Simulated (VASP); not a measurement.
# PbS2 (Fm-3m) in VASP: settings compared, part 2 of 2

VASP 6.6.1. The steps go on from the part before.

## Step 5: Single point, PBE

INCAR reads:

```
ALGO = Normal ; EDIFF = 1E-6
ENCUT = 500 ; GGA = PE
GGA_COMPAT = F ; ISIF = 2
ISMEAR = -1 ; LASPH = T
LCHARG = T ; LELF = T
LREAL = F ; LVHAR = T
LWAVE = F ; NBANDS = 20
NELM = 120 ; PREC = Accurate
SIGMA = 0.02
```

KPOINTS reads:

```
k-points
0
Gamma
  6 6 6
```

POSCAR reads:

```
PbS2
1.0
    0.0000000000      3.3652050380      3.3652050380
    3.3652050380      0.0000000000      3.3652050380
    3.3652050380      3.3652050380      0.0000000000
Pb S
1 2
Direct
    0.0000000000      0.0000000000      0.0000000000
    0.2500000000      0.2500000000      0.2500000000
    0.7500000000      0.7500000000      0.7500000000
```

Potentials or basis: VASP PAW PBE potentials, release 64 (Pb_d, S).

The run is started by

```console
cat potpaw_PBE.64/Pb_d/POTCAR potpaw_PBE.64/S/POTCAR > POTCAR
mpirun -np 1 vasp_std > vasp.out
```

OUTCAR:

```text
EDIFF = 1E-6
   ENCUT = 500
   GGA = PE
   ISIF = 2
   ISMEAR = -1
   LASPH = T
   LREAL = F
   NELM = 120
   PREC = Accurate

 ion  position               nearest neighbor table
   1  0.000  0.000  0.000-   2 2.91   3 2.91   3 2.91   3 2.91   3 2.91   2 2.91   2 2.91   2 2.91

   2  0.250  0.250  0.250-   1 2.91   1 2.91   1 2.91   1 2.91
   3  0.750  0.750  0.750-   1 2.91   1 2.91   1 2.91   1 2.91

  LATTYP: Found a face centered cubic cell.
 ALAT       =     6.7304100760

  Lattice vectors:

 A1 = (   0.0000000000,   3.3652050380,   3.3652050380)
 A2 = (   3.3652050380,   0.0000000000,   3.3652050380)
 A3 = (   3.3652050380,   3.3652050380,   0.0000000000)

Analysis of symmetry for initial positions (statically):
=====================================================================
 Subroutine PRICEL returns:
 Original cell was already a primitive cell.

 Routine SETGRP: Setting up the symmetry group for a
 face centered cubic supercell.

 Subroutine GETGRP returns: Found 48 space group operations
 (whereof 48 operations were pure point group operations)
 out of a pool of 48 trial point group operations.

The static configuration has the point symmetry O_h .

Analysis of symmetry for dynamics (positions and initial velocities):
=====================================================================
 Subroutine PRICEL returns:
 Original cell was already a primitive cell.

 Routine SETGRP: Setting up the symmetry group for a
 face centered cubic supercell.

 Subroutine GETGRP returns: Found 48 space group operations
 (whereof 48 operations were pure point group operations)
 out of a pool of 48 trial point group operations.

The dynamic configuration has the point symmetry O_h .

 Subroutine INISYM returns: Found 48 space group operations
[... 101 lines left out ...]
   NELECT =      26.0000    total number of electrons
   NUPDOWN=      -1.0000    fix difference up-down
   EMIN   =  10.00;   EMAX   =-10.00  energy-range for DOS
   EFERMI =   0.00;   METHOD = LEGACY
   ISMEAR =    -1;   SIGMA  =   0.02  broadening in eV -4-tet -1-fermi 0-gaus
   EFERMI_NEDOS =   21; number of points for ismear=-14 and -15
   IALGO  =     38    algorithm
   IMIX   =      4    mixing-type and parameters
     AMIX     =   0.40;   BMIX     =  1.00
     AMIX_MAG =   1.60;   BMIX_MAG =  1.00
  volume/ion in A,a.u.               =      25.41       171.45
  Fermi-wavevector in a.u.,A,eV,Ry     =   1.143873  2.161606 17.802476  1.308445
  Thomas-Fermi vector in A             =   2.280567
   LORBIT       =      0    0 simple, 1 ext, 2 COOP (PROOUT), +10 PAW based schemes
   GGA     = PE    functional components
   LHFCALC =     F    Hartree Fock is set to
   AEXX    =    0.0000 exact exchange contribution
   IVDW    =     0    specifies the selected vdW correction
   LEPSILON=     F    determine dielectric tensor
   LRPA    =     F    only Hartree local field effects (RPA)
 non-spin polarized calculation
  energy-cutoff  :      500.00
  volume of cell :       76.22
 maximum number of plane-waves:      1964
   NGX = 17   NGY = 17   NGZ = 17

 number of electron      26.0000002 magnetization

 Free energy of the ion-electron system (eV)
  ---------------------------------------------------
  ext. energy  EPLUGINS =         0.00000000
  ---------------------------------------------------
  free energy    TOTEN  =       -10.89780968 eV

  energy without entropy =      -10.89102688  energy(sigma->0) =      -10.89441828

 E-fermi :   4.1059     XC(G=0):  -9.3527

 val. band max:        4.0854418932   @ k =  -0.3333   0.3333   0.1667
 cond. band min:       4.1344328873   @ k =  -0.1667   0.1667   0.0000
 fundamental gap:      0.0489909941
 Fermi energy:         4.1058664004

 k-point     1 :       0.0000    0.0000    0.0000
  band No.  band energies     occupation
      1     -11.9790      2.00000
      2     -11.9790      2.00000
      3     -11.9790      2.00000
      4     -11.9260      2.00000
      5     -11.9260      2.00000
      6      -9.2101      2.00000
[... 357 lines left out ...]
     19      13.1427      0.00000
     20      13.5871      0.00000

------------------------ aborting loop because EDIFF is reached ----------------------------------------

  FORCE on cell =-STRESS in cart. coord.  units (eV):
  Direction    XX          YY          ZZ          XY          YZ          ZX
  --------------------------------------------------------------------------------------
  -------------------------------------------------------------------------------------
  Total        0.5967852      0.5967852      0.5967852      0.0000000      0.0000000     -0.0000000
  in kB       12.5448089     12.5448089     12.5448089      0.0000000      0.0000000     -0.0000000
  external PRESSURE =      12.5448089 kB  Pullay stress =       0.0000000 kB

 VOLUME and BASIS-vectors are now :
 -----------------------------------------------------------------------------
  energy-cutoff  :      500.00
  volume of cell :       76.22
      direct lattice vectors                 reciprocal lattice vectors
     0.000000000  3.365205038  3.365205038    -0.148579357  0.148579357  0.148579357
     3.365205038  0.000000000  3.365205038     0.148579357 -0.148579357  0.148579357
     3.365205038  3.365205038  0.000000000     0.148579357  0.148579357 -0.148579357

 POSITION                                       TOTAL-FORCE (eV/Angst)
 -----------------------------------------------------------------------------------
      0.00000      0.00000      0.00000         0.000000      0.000000      0.000000
      1.68260      1.68260      1.68260        -0.000000     -0.000000     -0.000000
      5.04781      5.04781      5.04781         0.000000      0.000000      0.000000
 -----------------------------------------------------------------------------------
    total drift:                               -0.000000      0.000000      0.000000

  FREE ENERGIE OF THE ION-ELECTRON SYSTEM (eV)
  ---------------------------------------------------
  free  energy   TOTEN  =       -10.8978096835 eV

  energy  without entropy=      -10.8910268750  energy(sigma->0) =      -10.89441828
```

stdout:

```text
POSCAR found type information on POSCAR PbS
 POSCAR found :  2 types and       3 ions
 scaLAPACK will be used
 LDA part: xc-table for (Slater+PW92), standard interpolation
 POSCAR, INCAR and KPOINTS ok, starting setup
 FFT: planning ... GRIDC
 FFT: planning ... GRID_SOFT
 FFT: planning ... GRID
 WAVECAR not read
 entering main loop
```

Run time: 22 s. Hardware: 1 thread of Intel Xeon 8481C, shared host; peak memory 0.2 GiB.

Results:

* Free energy: -10.8978 eV
* Pressure: 1.3 GPa
* Band gap on the k mesh: zero (bands 13 and 14 overlap by 1.29 eV)

Levels at points of the mesh, in eV from the Fermi level:
```tsv
k point	band 11	band 12	band 13	band 14	band 15	band 16
(0.00, 0.00, 0.00)	-2.19	-1.03	-1.03	-1.03	2.81	2.81
(0.50, 0.00, 0.00)	-2.44	-1.52	-1.52	0.75	4.89	4.89
(0.50, 0.50, 0.00)	-0.99	0.21	0.21	0.45	3.67	6.34
```

Caveat: the structure was generated, so it needn't be the stable form of PbS2; spin-orbit coupling is left out, which moves the levels of the heavy elements.

## Step 6: Overview

| level | potentials or basis | spin | k mesh | cutoff (eV) | gap on the mesh (eV) | pressure (GPa) |
| --- | --- | --- | --- | --- | --- | --- |
| r2SCAN | VASP PAW PBE potentials, release 64 (Pb_d, S) | off | 6 × 6 × 6 | 550 | none | 0.1 |
| PBE | VASP PAW PBE potentials, release 64 (Pb_d, S) | non-collinear, zero start, SOC | 4 × 4 × 4 | 500 | - | 0.8 |
| LDA | VASP PAW LDA potentials, release 64 (Pb_d, S) | off | 6 × 6 × 6 | 500 | none | -3.1 |
| PBE | VASP PAW PBE potentials, release 64 (Pb_d, S) | off | 6 × 6 × 6 | 500 | none | 1.3 |

Alike in all rows: task single point; cell as given; smearing fermi-dirac 0.02 eV.

Caveats: some runs use coarse meshes; the structure was generated, so it needn't be the stable form of PbS2; spin-orbit coupling is left out, which moves the levels of the heavy elements (at least some runs); the PAW data sets were made with another functional, which shifts forces and pressure a little (at least some runs); the cell stands under tension (at least some runs).

Absolute energies hang on the potentials; compare differences alone.

The gap in the log of VASP goes by the Fermi energy; the results here count the filled bands.